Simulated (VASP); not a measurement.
# Na (P6_3/mmc) in VASP: a series of runs

The runs below take Na through electric field gradients, with PBE.

All numbers are computed with VASP 6.6.1; they aren't measurements. Logs are shortened: lines on timing, memory, paths and dates and some standing lists are left out, and cuts for length are marked.

## (1) The cell of the first run

Symmetry: P6_3/mmc, No. 194, hexagonal system. Conventional cell: a = 3.845 Å, b = 3.845 Å, c = 5.908 Å, α = 90.00°, β = 90.00°, γ = 120.00°. Within 4.9 Å of Na (site symmetry -6m2) lie 12 Na at 3.69 to 3.84 Å.

This isn't the form of Na at room conditions, which is bcc.

## (2) Electric field gradients, PBE (z stretched by -4 % at fixed volume)

INCAR reads:

```
SYSTEM = Na
PREC     = Accurate       ! precision mode
ENCUT    = 520            ! plane-wave cutoff, eV
EDIFF    = 1E-8           ! SCF threshold, eV
ISMEAR   = -1             ! smearing method
SIGMA    = 0.05           ! smearing width, eV
LREAL    = .False.        ! projectors in reciprocal space
LASPH    = .True.         ! aspherical terms in the spheres
NELM     = 100            ! most SCF steps
ALGO     = Normal         ! electronic algorithm
ISIF     = 2              ! what is computed and relaxed
LWAVE    = .False.        ! write WAVECAR
LCHARG   = .False.        ! write CHGCAR
GGA      = PE             ! functional
LEFG     = .True.       
NBANDS   = 14             ! bands
```

KPOINTS reads:

```
regular mesh
0
Gamma
  13 13 7
  0 0 0
```

POSCAR reads:

```
Na
1.0
    3.8446792938      0.0000000000      0.0000000000
   -1.9223396469      3.3295899378      0.0000000000
    0.0000000000      0.0000000000      5.9078400000
Na
2
Direct
    0.3333333333      0.6666666667      0.2500000000
    0.6666666667      0.3333333333      0.7500000000
```

Potentials or basis: VASP PAW PBE potentials, release 64 (Na_pv).

Command:

```console
cat potpaw_PBE.64/Na_pv/POTCAR > POTCAR
mpirun -np 1 vasp_std > vasp.out
```

OUTCAR:

```text
SYSTEM = Na
   PREC = Accurate
   ENCUT = 520
   EDIFF = 1E-8
   ISMEAR = -1
   LREAL = .False.
   LASPH = .True.
   NELM = 100
   ISIF = 2
   GGA = PE

 ion  position               nearest neighbor table
   1  0.333  0.667  0.250-
   2  0.667  0.333  0.750-

  LATTYP: Found a hexagonal cell.
 ALAT       =     3.8446792938
 C/A-ratio  =     1.5366275178

  Lattice vectors:

 A1 = (   3.8446792938,   0.0000000000,   0.0000000000)
 A2 = (  -1.9223396469,   3.3295899378,   0.0000000000)
 A3 = (   0.0000000000,   0.0000000000,   5.9078400000)

Analysis of symmetry for initial positions (statically):
=====================================================================
 Subroutine PRICEL returns:
 Original cell was already a primitive cell.

 Routine SETGRP: Setting up the symmetry group for a
 hexagonal supercell.

 Subroutine GETGRP returns: Found 24 space group operations
 (whereof 12 operations were pure point group operations)
 out of a pool of 24 trial point group operations.

The static configuration has the point symmetry D_3d.
 The point group associated with its full space group is D_6h.

Analysis of symmetry for dynamics (positions and initial velocities):
=====================================================================
 Subroutine PRICEL returns:
 Original cell was already a primitive cell.

 Routine SETGRP: Setting up the symmetry group for a
 hexagonal supercell.

 Subroutine GETGRP returns: Found 24 space group operations
 (whereof 12 operations were pure point group operations)
 out of a pool of 24 trial point group operations.

The dynamic configuration has the point symmetry D_3d.
 The point group associated with its full space group is D_6h.

 Subroutine INISYM returns: Found 24 space group operations
 (whereof 12 operations are pure point group operations),
 and found     1 'primitive' translations

----------------------------------------------------------------------------------------

                                     Primitive cell

  volume of cell :      75.6275

[... 134 lines left out ...]
  energy without entropy =       -2.60969042  energy(sigma->0) =       -2.61420561

 E-fermi :   0.2699     XC(G=0):  -6.4497

 val. band max:        0.2630640053   @ k =   0.3846   0.1538   0.1429
 cond. band min:       0.2839920013   @ k =   0.4615   0.0000   0.2857
 fundamental gap:      0.0209279960
 Fermi energy:         0.2699472516

 k-point     1 :       0.0000    0.0000    0.0000
  band No.  band energies     occupation
      1     -24.6811      2.00000
      2     -24.6485      2.00000
      3     -24.6485      2.00000
      4     -24.6433      2.00000
      5     -24.6421      2.00000
      6     -24.6421      2.00000
      7      -2.9652      2.00000
      8       1.1110      0.00000
      9       1.5795      0.00000
     10       9.6555      0.00000
     11       9.6555      0.00000
     12       9.9282      0.00000
     13       9.9282      0.00000
     14      10.4570      0.00000
[... 377 lines left out ...]
      1     -24.6771      2.00000
      2     -24.6523      2.00000
      3     -24.6497      2.00000
      4     -24.6489      2.00000
      5     -24.6444      2.00000
      6     -24.6431      2.00000
      7      -2.5437      2.00000
      8       0.5176      0.01402
      9       2.9315      0.00000
     10       6.6196      0.00000
     11       8.3505      0.00000
     12       8.5899      0.00000
     13       9.6604      0.00000
     14      10.9035      0.00000

 [... further k-points ...]

------------------------ aborting loop because EDIFF is reached ----------------------------------------

  FORCE on cell =-STRESS in cart. coord.  units (eV):
  Direction    XX          YY          ZZ          XY          YZ          ZX
  --------------------------------------------------------------------------------------
  -------------------------------------------------------------------------------------
  Total       -0.1395589     -0.1395589      0.0928090      0.0000000     -0.0000000      0.0000000
  in kB       -2.9565721     -2.9565721      1.9661694      0.0000000     -0.0000000      0.0000000
  external PRESSURE =      -1.3156583 kB  Pullay stress =       0.0000000 kB

 VOLUME and BASIS-vectors are now :
 -----------------------------------------------------------------------------
  energy-cutoff  :      520.00
  volume of cell :       75.63
      direct lattice vectors                 reciprocal lattice vectors
     3.844679294  0.000000000  0.000000000     0.260099718  0.150168642  0.000000000
    -1.922339647  3.329589938  0.000000000     0.000000000  0.300337284  0.000000000
     0.000000000  0.000000000  5.907840000     0.000000000  0.000000000  0.169266602

 POSITION                                       TOTAL-FORCE (eV/Angst)
 -----------------------------------------------------------------------------------
     -0.00000      2.21973      1.47696         0.000000     -0.000000     -0.000000
      1.92234      1.10986      4.43088        -0.000000      0.000000      0.000000
 -----------------------------------------------------------------------------------
    total drift:                               -0.000000      0.000000      0.000000

  FREE ENERGIE OF THE ION-ELECTRON SYSTEM (eV)
  ---------------------------------------------------
  free  energy   TOTEN  =        -2.6187208016 eV

  energy  without entropy=       -2.6096904247  energy(sigma->0) =       -2.61420561

 Electric field gradients (V/A^2)
---------------------------------------------------------------------
 ion       V_xx      V_yy      V_zz      V_xy      V_xz      V_yz
---------------------------------------------------------------------
   1      -0.265    -0.270     0.536    -0.004     0.000    -0.000
   2      -0.265    -0.270     0.536    -0.004    -0.000     0.000
---------------------------------------------------------------------

 Electric field gradients after diagonalization (V/A^2)
 (convention: |V_zz| > |V_xx| > |V_yy|)
----------------------------------------------------------------------
 ion       V_xx      V_yy      V_zz     asymmetry (V_yy - V_xx)/ V_zz
----------------------------------------------------------------------
   1      -0.273    -0.263     0.536       0.018
   2      -0.273    -0.263     0.536       0.018
----------------------------------------------------------------------

           NMR quadrupolar parameters

 Cq : quadrupolar parameter    Cq=e*Q*V_zz/h
 eta: asymmetry parameters     (V_yy - V_xx)/ V_zz
 Q  : nuclear electric quadrupole moment in mb (millibarn)
----------------------------------------------------------------------
 ion       Cq(MHz)       eta       Q (mb)
----------------------------------------------------------------------
   1       0.001       0.018       1.000
   2       0.001       0.018       1.000
----------------------------------------------------------------------
```

OSZICAR:

```text
N       E                     dE             d eps       ncg     rms          rms(c)
DAV:   1     0.997047948997E+02    0.99705E+02   -0.75588E+03  2352   0.958E+02
DAV:   2     0.128223977575E+01   -0.98423E+02   -0.97345E+02  2460   0.275E+02
DAV:   3    -0.256494429778E+01   -0.38472E+01   -0.38434E+01  2976   0.623E+01
DAV:   4    -0.261881677801E+01   -0.53872E-01   -0.53871E-01  2706   0.801E+00
DAV:   5    -0.262003753915E+01   -0.12208E-02   -0.12208E-02  2934   0.122E+00    0.284E-01
DAV:   6    -0.261928193068E+01    0.75561E-03   -0.10206E-03  2894   0.393E-01    0.191E-01
DAV:   7    -0.261873802635E+01    0.54390E-03   -0.18243E-03  3306   0.458E-01    0.228E-02
DAV:   8    -0.261872066148E+01    0.17365E-04   -0.13297E-04  3036   0.197E-01    0.420E-03
DAV:   9    -0.261872051863E+01    0.14285E-06   -0.25439E-06  2904   0.254E-02    0.189E-03
DAV:  10    -0.261872082443E+01   -0.30581E-06   -0.22678E-07  2748   0.445E-03    0.167E-04
DAV:  11    -0.261872080980E+01    0.14631E-07   -0.41354E-09  2206   0.833E-04    0.103E-04
DAV:  12    -0.261872080157E+01    0.82305E-08   -0.73141E-10  1560   0.383E-04
   1 F= -.26187208E+01 E0= -.26142056E+01  d E =-.903038E-02
```

stdout:

```text
POSCAR found type information on POSCAR Na
 POSCAR found :  1 types and       2 ions
 scaLAPACK will be used
 LDA part: xc-table for (Slater+PW92), standard interpolation
 POSCAR, INCAR and KPOINTS ok, starting setup
 FFT: planning ... GRIDC
 FFT: planning ... GRID_SOFT
 FFT: planning ... GRID
 WAVECAR not read
 entering main loop
ion   1

ion   2
```

Wall time 33 s (1 thread of AMD EPYC 9R45 (Zen 5), shared host); peak memory 0.19 GiB.

Results:

| Property | Result |
| --- | --- |
| Free energy | -2.6187 eV |
| Pressure | -0.1 GPa |
| Band gap on the k mesh | zero (bands 7 and 8 overlap by 3.14 eV) |
| Largest electric field gradient by atom | Na +0.5 V/Å² |

Electric field gradients, principal values (V/Å²):
| atom | least | middle | greatest (by size) |
| --- | --- | --- | --- |
| 1 Na | -0.263 | -0.273 | 0.536 |
| 2 Na | -0.263 | -0.273 | 0.536 |

Caveat: without QUAD_EFG the Cq values of the log hold for a quadrupole moment of 1 mb, not for the nuclei.

(Continued in part 2 of 2.)

The gap in the log of VASP goes by the Fermi energy; the results here count the filled bands.